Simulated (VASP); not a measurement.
# Y: single point with PBE

Y:

```
Y
1.0
     3.60475    0.00000    0.00000
    -1.80237    3.12180    0.00000
     0.00000    0.00000   11.56878
Y
4
Direct
  0.00000 0.00000 0.00000
  0.00000 0.00000 0.50000
  0.33333 0.66667 0.25000
  0.66667 0.33333 0.75000
```

```
Program                : VASP 6.6.1
Task                   : single point
Functional             : PBE
Potentials or basis    : VASP PAW PBE potentials, release 64 (Y_sv)
Cutoff                 : 520 eV
k mesh                 : 10 × 10 × 3
Occupations            : fermi-dirac, width 0.08 eV
Spin                   : no spin polarisation
Dipole correction      : no
Further INCAR settings : ALGO = Normal; EDIFF = 1e-06; NBANDS = 30
```

- Pressure: 0.0 GPa
- Band gap on the k mesh: zero (bands 22 and 23 overlap by 1.09 eV)

Levels at points of the mesh, in eV from the Fermi level:
```
           k point  band 20  band 21  band 22  band 23  band 24  band 25
(0.00, 0.00, 0.00)    -1.93     0.74     0.79     0.85     1.61     1.61
(0.50, 0.00, 0.00)    -1.21    -0.54    -0.44    -0.30     0.39     0.79
```

Run time: 120 s on 1 thread of AMD EPYC 9755 128-Core Processor (shared host), peak memory 0.25 GiB.
